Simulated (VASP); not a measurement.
# Mg27HO27 (a cell with a defect) in VASP: single point with PBE

Aim: the single point of Mg27HO27 (a cell with a defect) with PBE.

Everything below comes from runs of VASP 6.6.1. Logs are shortened: lines on timing, memory, paths and dates and some standing lists are left out, and cuts for length are marked.

**1. The cell of the first run**

The cell holds a defect, 55 atoms: a = 9.025 Å, b = 9.025 Å, c = 9.025 Å, α = 60.00°, β = 60.00°, γ = 60.00°.

**2. Single point, PBE**

Contents of INCAR:

```
PREC     = Accurate       # precision mode
ENCUT    = 520            # plane-wave cutoff, eV
EDIFF    = 1E-6           # SCF threshold, eV
ISMEAR   = -1             # smearing method
SIGMA    = 0.01           # smearing width, eV
LREAL    = Auto         
LASPH    = True           # aspherical terms in the spheres
NELM     = 120            # most SCF steps
ALGO     = Normal         # electronic algorithm
ISIF     = 2              # what is computed and relaxed
LWAVE    = False          # write WAVECAR
LCHARG   = False          # write CHGCAR
GGA      = PE             # functional
NELECT   = 216.0        
NBANDS   = 142            # bands
GGA_COMPAT= False
```

Contents of KPOINTS:

```
Automatic mesh
0
Gamma
  1 1 1
```

Contents of POSCAR:

```
Mg27HO27
1.0
    0.0000000000      6.3815718500      6.3815718500
    6.3815718500      0.0000000000      6.3815718500
    6.3815718500      6.3815718500      0.0000000000
Mg O H
27 27 1
Direct
    0.0004479304      0.0024516687     -0.0003180251
    0.0002851962      0.0011594322      0.3333619130
   -0.0036072617      0.0046056051      0.6659668025
    0.0004625036      0.3336230556     -0.0003020416
    0.0046559846      0.3313239355      0.3333920780
    0.0005794027      0.3346820423      0.6660413139
    0.0004696335      0.6681355472     -0.0003593159
    0.0045777907      0.6668303045      0.3334232615
   -0.0036824783      0.6692374701      0.6660374748
    0.3341132953      0.0011481497     -0.0004574108
    0.3325716688     -0.0006865080      0.3317912968
    0.3285581592      0.0029433971      0.6715510850
    0.3341646149      0.3313469706      0.0038640167
    0.3351058407      0.3334322719      0.3343281327
    0.3277490326      0.3318792062      0.6723467354
    0.3341791098      0.6668313231      0.0037862145
    0.3324850914      0.6724350365      0.3318136268
    0.3043705447      0.6676133404      0.6961456526
    0.6667351869      0.0045959680     -0.0043687513
    0.6723072467      0.0029235744      0.3278181378
    0.6658226374      0.0027748649      0.6650659273
    0.6668305396      0.3346756959     -0.0001968167
    0.6731103404      0.3318582083      0.3269995307
    0.6682517411      0.3368385643      0.6674823382
    0.6667460776      0.6692274412     -0.0043580172
    0.6970705814      0.6675784744      0.3035824160
    0.6683238237      0.6636635299      0.6675840373
    0.1680765374      0.1661630590      0.1673096417
    0.1709426025      0.1635157489      0.5011024831
    0.1660742094      0.1678732960      0.8340358183
    0.1680970653      0.5003907462      0.1673436459
    0.1712342234      0.5006268949      0.5012212626
    0.1632050887      0.4991687119      0.8369544566
    0.1681139890      0.8344631425      0.1673532047
    0.1622917558      0.8352942857      0.5033900073
    0.1632499836      0.8367027161      0.8369034504
    0.5018927273      0.1635116746      0.1701672449
    0.5004470019      0.1682804057      0.4996973434
    0.4988962085      0.1729967202      0.8288899858
    0.5019762490      0.5006167093      0.1705007051
    0.5004682350      0.5310302978      0.4997402012
    0.4967750226      0.5008570890      0.8379292165
    0.5041609772      0.8352641991      0.1615800189
    0.5004456700      0.8073144236      0.4996377186
    0.4990134993      0.8354726117      0.8291890500
    0.8348043594      0.1678627186      0.1653304272
    0.8296506918      0.1730057306      0.4981336220
    0.8327760973      0.1698499250      0.8319911810
    0.8377284822      0.4991476355      0.1624638137
    0.8387077080      0.5008561488      0.4959999784
    0.8328219324      0.5014808381      0.8320794821
    0.8377152410      0.8367121965      0.1624654590
    0.8299387086      0.8354665003      0.4982652511
    0.8327892602      0.8357413542      0.8320405419
    0.4997797682      0.6684764507      0.4989025549
```

Potentials or basis: VASP PAW PBE potentials, release 64 (Mg, O, H).

Launch:

```console
cat potpaw_PBE.64/Mg/POTCAR potpaw_PBE.64/O/POTCAR potpaw_PBE.64/H/POTCAR > POTCAR
mpirun -np 1 vasp_gam > vasp.out
```

OUTCAR:

```text
PREC = Accurate
   ENCUT = 520
   EDIFF = 1E-6
   ISMEAR = -1
   LREAL = Auto
   LASPH = True
   NELM = 120
   ISIF = 2
   GGA = PE
   NELECT = 216.0

 ion  position               nearest neighbor table
   1  0.000  0.002  1.000-  52 2.10  36 2.10  30 2.11  46 2.11  34 2.14  48 2.14  12 2.96  20 2.96
                             4 2.99  22 3.00   6 3.00  10 3.00   2 3.00   7 3.02   3 3.02  19 3.02
   2  0.000  0.001  0.333-  35 2.12  34 2.12  28 2.12  46 2.13  53 2.14  47 2.15  23 2.97  20 2.98
                            17 2.98  11 2.98   8 3.00   9 3.00   5 3.00   3 3.00   1 3.00   4 3.01
   3  0.996  0.005  0.666-  48 2.11  35 2.12  54 2.12  29 2.13  47 2.14  36 2.16  18 2.92  19 2.98
                             5 2.98  24 2.98  21 3.00   6 3.00   2 3.00  12 3.02   1 3.02   7 3.02
   4  0.000  0.334  1.000-  33 2.10  49 2.10  30 2.11  46 2.11  28 2.14  51 2.14  15 2.95  23 2.95
                             1 2.99  22 3.01  10 3.01   2 3.01   6 3.01   7 3.02   9 3.02   5 3.02
   5  0.005  0.331  0.333-  28 2.11  50 2.12  31 2.12  47 2.13  29 2.13  49 2.16  26 2.91  13 2.97
                             3 2.98  11 2.98  14 3.00   6 3.00   2 3.00  23 3.02   4 3.02  24 3.03
   6  0.001  0.335  0.666-  50 2.12  48 2.12  51 2.12  30 2.13  29 2.15  32 2.15  15 2.97  12 2.98
                            24 2.98  27 2.98   3 3.00   5 3.00   8 3.00   9 3.00   1 3.00   4 3.01
   7  0.000  0.668  1.000-  36 2.11  52 2.12  33 2.12  49 2.12  54 2.14  31 2.14  26 2.74  18 2.74
                             1 3.02   4 3.02   3 3.02  19 3.02   9 3.02  16 3.02  25 3.03   8 3.03
   8  0.005  0.667  0.333-  34 2.11  50 2.12  31 2.12  53 2.13  32 2.13  52 2.16  26 2.92  16 2.97
                             9 2.98  17 2.98  14 3.00   2 3.00   6 3.00  20 3.02   1 3.02   7 3.03
   9  0.996  0.669  0.666-  51 2.11  35 2.12  54 2.12  32 2.13  53 2.13  33 2.16  18 2.92  25 2.97
[... 35 lines left out ...]
  27  0.668  0.664  0.668-  51 2.10  45 2.13  53 2.13  42 2.13  50 2.13  44 2.15  24 2.95   9 2.98
                            25 2.98  22 2.98   6 2.98  16 3.03   8 3.03  21 3.04  20 3.06  12 3.06
  28  0.168  0.166  0.167-  11 2.10   5 2.11  13 2.11  10 2.12   2 2.12   4 2.14
  29  0.171  0.164  0.501-  12 2.09  11 2.13   3 2.13   5 2.13  14 2.13   6 2.15
  30  0.166  0.168  0.834-  15 2.08  12 2.09   1 2.11   4 2.11   6 2.13  10 2.13
  31  0.168  0.500  0.167-   5 2.12   8 2.12  16 2.12  13 2.12  14 2.13   7 2.14
  32  0.171  0.501  0.501-  15 2.09  17 2.13   9 2.13  14 2.13   8 2.13   6 2.15
  33  0.163  0.499  0.837-  18 1.98   4 2.10   7 2.12  15 2.12   9 2.16  13 2.16
  34  0.168  0.834  0.167-  17 2.10   8 2.11  16 2.11  10 2.12   2 2.12   1 2.14
  35  0.162  0.835  0.503-   3 2.12   9 2.12   2 2.12  11 2.13  17 2.13  18 2.15
  36  0.163  0.837  0.837-  18 1.99   1 2.10   7 2.11  12 2.12   3 2.16  16 2.16
  37  0.502  0.164  0.170-  20 2.09  11 2.13  19 2.13  13 2.13  14 2.13  22 2.15
  38  0.500  0.168  0.500-  14 2.11  21 2.11  23 2.15  15 2.15  12 2.15  20 2.15
  39  0.499  0.173  0.829-  15 2.09  24 2.13  13 2.13  21 2.13  19 2.14  10 2.15
  40  0.502  0.501  0.171-  23 2.09  17 2.13  25 2.13  14 2.13  16 2.13  22 2.15
  41  0.500  0.531  0.500-  55 1.23  24 2.15  17 2.16  18 2.16  26 2.16  15 2.38  23 2.38
  42  0.497  0.501  0.838-  16 2.12  22 2.12  13 2.12  27 2.13  24 2.13  18 2.14
  43  0.504  0.835  0.162-  19 2.12  25 2.12  10 2.12  11 2.13  17 2.14  26 2.15
  44  0.500  0.807  0.500-  55 1.26  11 2.15  27 2.15  18 2.17  26 2.17  20 2.35  12 2.35
  45  0.499  0.835  0.829-  12 2.09  27 2.13  16 2.13  21 2.13  25 2.13  10 2.14
  46  0.835  0.168  0.165-  23 2.08  20 2.09   1 2.11   4 2.11  22 2.13   2 2.13
  47  0.830  0.173  0.498-  23 2.09  24 2.13   5 2.13  21 2.13   3 2.14   2 2.15
  48  0.833  0.170  0.832-  24 2.10   3 2.11  19 2.11   6 2.12  22 2.12   1 2.14
  49  0.838  0.499  0.162-  26 1.98   4 2.10   7 2.12  23 2.12  25 2.16   5 2.16
  50  0.839  0.501  0.496-   8 2.12   6 2.12   5 2.12  27 2.13  24 2.14  26 2.14
  51  0.833  0.501  0.832-  27 2.10   9 2.11  25 2.11  22 2.12   6 2.12   4 2.14
  52  0.838  0.837  0.162-  26 1.98   1 2.10   7 2.12  20 2.12  19 2.16   8 2.16
  53  0.830  0.835  0.498-  20 2.09  27 2.13   8 2.13  21 2.13   9 2.13   2 2.14
  54  0.833  0.836  0.832-  19 2.12   3 2.12   9 2.12  25 2.12  21 2.13   7 2.14
  55  0.500  0.668  0.499-  41 1.23  44 1.26  26 1.77  18 1.77

  LATTYP: Found a face centered cubic cell.
 ALAT       =    12.7631437000

  Lattice vectors:

 A1 = (   0.0000000000,   6.3815718500,   6.3815718500)
 A2 = (   6.3815718500,   0.0000000000,   6.3815718500)
 A3 = (   6.3815718500,   6.3815718500,   0.0000000000)

Analysis of symmetry for initial positions (statically):
=====================================================================
 Subroutine PRICEL returns:
 Original cell was already a primitive cell.

 Routine SETGRP: Setting up the symmetry group for a
 face centered cubic supercell.

 Subroutine GETGRP returns: Found  1 space group operations
[... 174 lines left out ...]
 ===========================================

 Found      1 irreducible k-points:

 Following reciprocal coordinates:
            Coordinates               Weight
  0.000000  0.000000  0.000000      1.000000
   k-points           NKPTS =      1   k-points in BZ     NKDIM =      1   number of bands    NBANDS=    142
   number of dos      NEDOS =    301   number of ions     NIONS =     55
   total plane-waves  NPLWV = 343000
   dimension x,y,z NGX =    70 NGY =   70 NGZ =   70
   dimension x,y,z NGXF=   140 NGYF=  140 NGZF=  140
   ions per type =              27  27   1
   NGX,Y,Z   is equivalent  to a cutoff of  12.89, 12.89, 12.89 a.u.
   NGXF,Y,Z  is equivalent  to a cutoff of  25.79, 25.79, 25.79 a.u.
 SYSTEM =  unknown system
   PREC   = accura    normal or accurate (medium, high low for compatibility)
   ISTART =      0    job   : 0-new  1-cont  2-samecut
   ICHARG =      2    charge: 1-file 2-atom 10-const
   ISPIN  =      1    spin polarized calculation?
   LNONCOLLINEAR =      F non collinear calculations
   LSORBIT =      F    spin-orbit coupling
   LASPH  =      T    aspherical Exc in radial PAW
   ENCUT  =  520.0 eV  38.22 Ry    6.18 a.u.  16.78 16.78 16.78*2*pi/ulx,y,z
   NELM   =    120;   NELMIN=  2; NELMDL= -5     # of ELM steps
   EDIFF  = 0.1E-05   stopping-criterion for ELM
   LREAL  =      T    real-space projection
   EDIFFG = 0.1E-04   stopping-criterion for IOM
   NSW    =      0    number of steps for IOM
   IBRION =     -1    ionic relax: 0-MD 1-quasi-New 2-CG
   NFREE  =      0    steps in history (QN), initial steepest desc. (CG)
   ISIF   =      2    stress and relaxation
   ISYM   =      2    0-nonsym 1-usesym 2-fastsym
   POTIM  = 0.5000    time-step for ionic-motion
   TEBEG  =    0.0;   TEEND  =   0.0 temperature during run
   PSTRESS=    0.0 pullay stress
   NELECT =     216.0000    total number of electrons
   NUPDOWN=      -1.0000    fix difference up-down
   EMIN   =  10.00;   EMAX   =-10.00  energy-range for DOS
   EFERMI =   0.00;   METHOD = LEGACY
   ISMEAR =    -1;   SIGMA  =   0.01  broadening in eV -4-tet -1-fermi 0-gaus
   EFERMI_NEDOS =   21; number of points for ismear=-14 and -15
   IALGO  =     38    algorithm
   IMIX   =      4    mixing-type and parameters
     AMIX     =   0.40;   BMIX     =  1.00
     AMIX_MAG =   1.60;   BMIX_MAG =  1.00
  volume/ion in A,a.u.               =       9.45        63.77
  Fermi-wavevector in a.u.,A,eV,Ry     =   1.221673  2.308628 20.306500  1.492486
  Thomas-Fermi vector in A             =   2.356847
   LORBIT       =      0    0 simple, 1 ext, 2 COOP (PROOUT), +10 PAW based schemes
   GGA     = PE    functional components
   LHFCALC =     F    Hartree Fock is set to
   AEXX    =    0.0000 exact exchange contribution
   IVDW    =     0    specifies the selected vdW correction
   LEPSILON=     F    determine dielectric tensor
   LRPA    =     F    only Hartree local field effects (RPA)
 non-spin polarized calculation
  energy-cutoff  :      520.00
  volume of cell :      519.77
 maximum number of plane-waves:      7034
 NGX is ok and might be reduce to    70

 number of electron     215.9999971 magnetization

 Free energy of the ion-electron system (eV)
  ---------------------------------------------------
  ext. energy  EPLUGINS =         0.00000000
  ---------------------------------------------------
  free energy    TOTEN  =      -325.87206942 eV

  energy without entropy =     -325.87206942  energy(sigma->0) =     -325.87206942

 E-fermi :   3.3170     XC(G=0): -10.9114

 val. band max:        3.0653056889   @ k =   0.0000   0.0000   0.0000
 cond. band min:       7.3796620493   @ k =   0.0000   0.0000   0.0000
 fundamental gap:      4.3143563604
 Fermi energy:         3.3170247874

 k-point     1 :       0.0000    0.0000    0.0000
  band No.  band energies     occupation
      1     -15.1168      2.00000
      2     -13.9084      2.00000
      3     -13.6066      2.00000
      4     -13.2563      2.00000
      5     -13.2297      2.00000
      6     -13.1784      2.00000
[... 112 lines left out ...]
    119      11.8545      0.00000
    120      11.8882      0.00000
 [bands above 120 left out]

------------------------ aborting loop because EDIFF is reached ----------------------------------------

  FORCE on cell =-STRESS in cart. coord.  units (eV):
  Direction    XX          YY          ZZ          XY          YZ          ZX
  --------------------------------------------------------------------------------------
  -------------------------------------------------------------------------------------
  Total       -3.3914363     -6.9887426     -3.3852206      0.0046176      0.0066803     -6.3922877
  in kB      -10.4539703    -21.5425267    -10.4348106      0.0142336      0.0205917    -19.7039779
  external PRESSURE =     -14.1437692 kB  Pullay stress =       0.0000000 kB

 VOLUME and BASIS-vectors are now :
 -----------------------------------------------------------------------------
  energy-cutoff  :      520.00
  volume of cell :      519.77
      direct lattice vectors                 reciprocal lattice vectors
     0.000000000  6.381571850  6.381571850    -0.078350603  0.078350603  0.078350603
     6.381571850  0.000000000  6.381571850     0.078350603 -0.078350603  0.078350603
     6.381571850  6.381571850  0.000000000     0.078350603  0.078350603 -0.078350603

 POSITION                                       TOTAL-FORCE (eV/Angst)
 -----------------------------------------------------------------------------------
      6.39519      6.38240      0.01850        -0.003085     -0.000479     -0.002832
      2.13477      2.12919      0.00922        -0.002419     -0.004973      0.003934
      4.27931     10.60847      6.38794         0.005122     -0.000981     -0.000509
      8.50868      6.38260      2.13199        -0.003817     -0.000771     -0.004844
      4.24193      2.15728      2.14408        -0.001610     -0.002985      0.001580
      6.38619      4.25409      2.13949         0.002983      0.004560     -0.001973
[... 47 lines left out ...]
     10.64307     10.62423     10.64785        -0.001759     -0.005078     -0.001957
      7.44971      6.37316      7.45531        -0.040505      0.028069     -0.045416
 -----------------------------------------------------------------------------------
    total drift:                                0.008106      0.000347      0.002440

  FREE ENERGIE OF THE ION-ELECTRON SYSTEM (eV)
  ---------------------------------------------------
  free  energy   TOTEN  =      -325.8720694167 eV

  energy  without entropy=     -325.8720694167  energy(sigma->0) =     -325.87206942
```

Run time: 4.8 min. Hardware: 1 thread of Intel Xeon 8481C, shared host; peak memory 0.68 GiB.

What came out:

* Free energy: -325.8721 eV
* Largest force: 0.067 eV/Å

Forces in eV/Å, atoms in the order of the input:
```
Mg  -0.003  0.000 -0.003
Mg  -0.002 -0.005  0.004
Mg   0.005 -0.001 -0.001
Mg  -0.004 -0.001 -0.005
Mg  -0.002 -0.003  0.002
Mg   0.003  0.005 -0.002
Mg  -0.003  0.002 -0.005
Mg  -0.002  0.001  0.003
Mg  -0.001  0.002 -0.001
Mg   0.004 -0.004 -0.001
Mg   0.008  0.001  0.009
Mg   0.029  0.000  0.006
Mg   0.001 -0.002 -0.002
Mg  -0.002 -0.003 -0.001
Mg   0.006  0.001  0.003
Mg   0.005  0.002 -0.002
Mg   0.000 -0.004  0.005
Mg   0.029 -0.003  0.015
Mg   0.000 -0.001  0.004
Mg   0.005 -0.001  0.029
Mg  -0.002  0.000 -0.003
Mg  -0.002  0.004  0.002
Mg   0.004  0.000  0.007
Mg   0.000  0.019  0.000
Mg  -0.002  0.002  0.001
Mg   0.018 -0.008  0.023
Mg   0.004  0.000  0.004
O    0.000  0.003  0.001
O   -0.009  0.004 -0.003
O   -0.002  0.001 -0.003
O   -0.001  0.006  0.000
O   -0.003 -0.003 -0.002
O   -0.005  0.001 -0.001
O    0.001  0.006  0.000
O   -0.007  0.004  0.001
O    0.005  0.002 -0.002
O   -0.001  0.002 -0.010
O   -0.004  0.000 -0.003
O   -0.005  0.003 -0.002
O   -0.002 -0.003 -0.004
O   -0.009 -0.022 -0.007
O   -0.008 -0.005  0.000
O    0.000  0.001 -0.006
O    0.020 -0.014  0.022
O   -0.009 -0.002 -0.003
O   -0.003  0.000 -0.001
O   -0.002  0.002 -0.005
O   -0.001 -0.005 -0.002
O   -0.005  0.001 -0.003
O    0.001 -0.003 -0.009
O    0.000 -0.001  0.001
O   -0.002  0.000  0.004
O   -0.002 -0.001 -0.009
O   -0.002 -0.005 -0.002
H   -0.041  0.028 -0.045
```

Caveat: the k points lie up to 0.85 Å⁻¹ apart, too coarse for converged energies, forces and pressures; the cell carries a net charge on a neutralising background, which shifts energy and pressure; the cell is charged against a uniform background, so pressure and absolute levels hang on convention.
